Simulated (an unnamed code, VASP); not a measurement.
## Ga3Sb: VASP beside the unnamed code

```
Ga Sb
1.0
     3.73927    0.00000    0.00000
    -1.86964    3.23831    0.00000
     0.00000    0.00000    7.68163
Ga Sb
3 1
Cartesian
  0.0000 2.1589 0.2006
  1.8696 1.0794 7.4811
  0.0000 0.0000 0.0000
  0.0000 0.0000 3.8408
```

Alike in both runs: task relaxation of cell and atoms; functional PBE; k mesh 6 × 6 × 2; occupations gaussian, width 0.1 eV; no spin polarisation.

```csv
,VASP,unnamed code
version,VASP 6.6.1,unnamed code
potentials or method,"VASP PAW PBE potentials, release 64 (Ga_d, Sb_d_GW)","scalar-relativistic, plane waves, PAW"
plane-wave cutoff (eV),500,420
valence electrons in the cell,54,54
```

```tsv
	VASP	unnamed code	unnamed code less VASP
gap on the k mesh at the Fermi level, each at its own relaxed structure (eV)	none	none	-
relaxed volume (Å³/atom)	23.64	22.63	-1.016
relaxed length of the cell vector where the two differ most in proportion (Å)	5.678	6.953	+1.2752
```

A gap of «none» marks a metal or a gap that the smearing closes. One of these differences is far larger than is usual between the two programs; its cause wasn't traced.

The k mesh is coarse, so the values compare programs but aren't converged. Spin-orbit coupling is off throughout.

Cost of the runs:

- unnamed code: 50 s of wall time on 1 thread of an Arm Neoverse V1, started by `dft run input.yaml --threads 1 --pin off --max-ram 2560MiB --backend cpu --events-out ev --progress --plain --runs-dir out`.

Each run was timed once on a host shared with other jobs, which can slow it. The unnamed code's time covers its whole relaxation, of 13 steps. The unnamed code was a development build.
